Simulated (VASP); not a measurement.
Input of a VASP 6.6.1 run:

Contents of INCAR:

```
SYSTEM = Cu
  ALGO = Normal
  EDIFF = 1E-6
  ENCUT = 600
  GGA = PS
  GGA_COMPAT = .FALSE.
  ISIF = 2
  ISMEAR = -1
  LASPH = .TRUE.
  LCHARG = .FALSE.
  LREAL = .FALSE.
  LWAVE = .FALSE.
  NBANDS = 18
  NELM = 120
  PREC = Accurate
  SIGMA = 0.05
```

The input KPOINTS:

```
k-points
0
G
  10 10 6
  0 0 0
```

Contents of POSCAR:

```
Cu
1.0
    2.4470944077      0.0000000000      0.0000000000
   -1.2235472039      2.1192459226      0.0000000000
    0.0000000000      0.0000000000      3.9765674947
Cu
2
Direct
    0.3333333333      0.6666666667      0.2500000000
    0.6666666667      0.3333333333      0.7500000000
```

Potentials or basis: VASP PAW PBE potentials, release 64 (Cu).

Command:

```sh
$ cat potpaw_PBE.64/Cu/POTCAR > POTCAR
$ mpirun -np 1 vasp_std > vasp.out
```

**Question.** Predict the band gap on the k mesh.

**Answer.** Zero (bands 11 and 12 overlap by 5.48 eV).

**Question.** Predict the pressure.

**Answer.** 20.8 GPa.

Stress tensor (GPa, compression positive):
```
20.83  0.00  0.00
 0.00 20.83  0.00
 0.00  0.00 20.63
```

Caveat: the cell stands under pressure; the PAW data sets were made with another functional, which shifts forces and pressure a little.

Cost: the PBEsol single point behind this (2 atoms in its input) took 17 s of wall time on one MPI rank of Intel Xeon 8481C. The host was shared with other jobs, which can slow a run.
